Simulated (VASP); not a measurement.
Wanted: the native input for a VASP 6.6.1 run.

- Task: single point
- Functional: PBEsol
- Potentials or basis: VASP PAW PBE potentials, release 64 (Mg, Se)
- Cutoff: 600 eV
- k mesh: 4 × 4 × 4
- Occupations: gaussian, width 0.1 eV
- Spin: no spin polarisation
- Dipole correction: no
- Further INCAR settings: ALGO = Normal; EDIFF = 1e-06; NBANDS = 16

The structure of MgSe lies in POSCAR:

```
MgSe
1.0
    4.1979968732      0.0000000000      0.0000000000
    0.0000000000      5.9368641383      0.0000000000
    0.0000000000      0.0000000000      4.1979968432
Mg Se
2 2
Direct
    0.0000000000      0.0000000000      0.0000000000
    0.5000000000      0.5000000000      0.4999899000
    0.5000000000      0.2500000000      0.0000000000
    0.0000000000      0.7500000000      0.4999899000
```

The input as run:

INCAR

```
  ALGO = Normal
  EDIFF = 1E-6
  ENCUT = 600
  GGA = PS
  GGA_COMPAT = False
  ISIF = 2
  ISMEAR = 0
  LASPH = True
  LCHARG = True
  LELF = True
  LREAL = False
  LVHAR = True
  LWAVE = False
  NBANDS = 16
  NELM = 120
  PREC = Accurate
  SIGMA = 0.1
```

KPOINTS

```
k-points
0
Gamma
  4 4 4
```

Potentials or basis: VASP PAW PBE potentials, release 64 (Mg, Se).

The run is started by

```console
$ cat potpaw_PBE.64/Mg/POTCAR potpaw_PBE.64/Se/POTCAR > POTCAR
$ mpirun -np 1 vasp_std > vasp.out
```

Results of the run:

```
Pressure               : 0.0 GPa
Band gap on the k mesh : 2.52 eV
```

Caveat: the PAW data sets were made with another functional, which shifts forces and pressure a little.

Run time: 80 s on 1 thread of Intel Xeon 8259CL, on a shared host, peak memory 0.26 GiB.
